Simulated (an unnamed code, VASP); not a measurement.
## One calculation of Pd, two programs

Contents of INCAR:

```
PREC     = Accurate       # precision mode
ENCUT    = 520            # plane-wave cutoff, eV
EDIFF    = 1E-7           # SCF threshold, eV
ISMEAR   = -1             # smearing method
SIGMA    = 0.05           # smearing width, eV
LREAL    = False          # projectors in reciprocal space
LASPH    = True           # aspherical terms in the spheres
NELM     = 150            # most SCF steps
ALGO     = Normal         # electronic algorithm
ISIF     = 2              # what is computed and relaxed
LWAVE    = False          # write WAVECAR
LCHARG   = True           # write CHGCAR
ISPIN    = 2              # spin polarisation
MAGMOM   = 0.422 0.422    # initial moments
LORBIT   = 11             # projections on sites
LMAXMIX  = 4              # l up to which the mixer works
LELF     = True           # ELF
LVHAR    = True         
NBANDS   = 21             # bands
```

Contents of KPOINTS:

```
Automatic mesh
0
Gamma
  11 11 11
```

Contents of POSCAR:

```
Pd
1.0
    0.0000000000      2.7319053313      2.7319053313
    2.7319053313      0.0000000000      2.7319053313
    2.7319053313      2.7319053313      0.0000000000
Pd
2
Direct
    0.1250000000      0.1250000000      0.1250000000
    0.8750000000      0.8750000000      0.8750000000
```

Input for the unnamed code:

```yaml
crystal:
  lattice:
    - [0.0, 2.7319053313, 2.7319053313]
    - [2.7319053313, 0.0, 2.7319053313]
    - [2.7319053313, 2.7319053313, 0.0]
  atoms:
    - { symbol: Pd, position: [0.125, 0.125, 0.125], spin: 0.422 }
    - { symbol: Pd, position: [0.875, 0.875, 0.875], spin: 0.422 }
hamiltonian:
  xc: lda
  pseudopotentials:
    kind: paw
    paw:
      Pd: "pseudopotentials/Pd.paw"
basis:
  ecutwfc: 420
  fft_grid_basis: typed
kpoints:
  mp_grid: { grid: [11, 11, 11], shift: [0, 0, 0] }
magnetization:
  spin_polarized: true
scf:
  occupations: { method: fermi_dirac, width: 0.05 }
  lower_state_search: "off"
output:
  stress: true
```

Alike in both runs: task single point; functional LDA; k mesh 11 × 11 × 11; occupations fermi-dirac, width 0.05 eV; collinear spin.

|  | VASP | unnamed code |
| --- | --- | --- |
| version | VASP 6.6.1 | unnamed code |
| potentials or method | VASP PAW LDA potentials, release 64 (Pd), cutoff 520 eV | plane waves (420 eV) with PAW, scalar-relativistic |
| valence electrons in the cell | 20 | 36 |

VASP gave:

* pressure (GPa): 9.3
* net moment per atom (μB): 0.34
* size of the moment on the site where the two differ most (μB): 0.33

**Question.** What did the unnamed code give for the same quantities?

**Answer.** Pressure (GPa): 9.9; net moment per atom (μB): 0.41; size of the moment on the site where the two differ most (μB): 0.38.

LDA's correlation is that of Perdew and Zunger in VASP and of Perdew and Wang (1992) in the unnamed code. Site moments also hang on the region over which each program counts them. VASP's potentials hold 20 valence electrons a cell and the unnamed code's 36, so a difference there can come from the potentials and not from the codes.
